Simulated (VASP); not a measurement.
A run of VASP 6.6.1:

POSCAR

```
WS2
1.0
    3.2439172508      0.0000000000      0.0000000000
   -1.6219586254      2.7542301441      0.0000000000
    0.0000000000      0.0000000000     30.8325707176
W S
1 2
Direct
    0.3326249740      0.6652499481      0.2918991116
    0.6670208463      0.3340416926      0.3421274711
    0.6670208463      0.3340416926      0.2416707521
```

INCAR.step1

```
ALGO = Normal
DIPOL = 0.5 0.5 0.292
EDIFF = 1E-4
ENCUT = 520
GGA = PE
IDIPOL = 3
ISMEAR = 0
LASPH = True
LCHARG = False
LDIPOL = True
LREAL = False
LWAVE = True
NBANDS = 20
NELM = 60
PREC = Accurate
SIGMA = 0.01
```

File INCAR.step2:

```
ALGO = Normal
DIPOL = 0.5 0.5 0.292
EDIFF = 1E-7
ENCUT = 520
IDIPOL = 3
ISIF = 2
ISMEAR = 0
ISTART = 1
LASPH = True
LCHARG = False
LDIPOL = True
LMIXTAU = True
LREAL = False
LWAVE = False
METAGGA = R2SCAN
NBANDS = 20
NELM = 60
PREC = Accurate
SIGMA = 0.01
```

KPOINTS

```
k-points
0
Gamma
  12 12 1
```

Potentials or basis: VASP PAW PBE potentials, release 64 (W_sv, S).

The run is started by

```bash
$ cat potpaw_PBE.64/W_sv/POTCAR potpaw_PBE.64/S/POTCAR > POTCAR
$ cp INCAR.step1 INCAR
$ mpirun -np 1 vasp_std > vasp.out
$ cp INCAR.step2 INCAR
$ mpirun -np 1 vasp_std > vasp.out
```

Hardware: 1 thread of Intel(R) Xeon(R) 6975P-C (Granite Rapids) (shared host).

Problem. Estimate the wall time of this run.

Solution. Wall time 14 min on 1 thread of Intel(R) Xeon(R) 6975P-C (Granite Rapids), on a shared host, peak memory 0.54 GiB. Counts: k points 43.
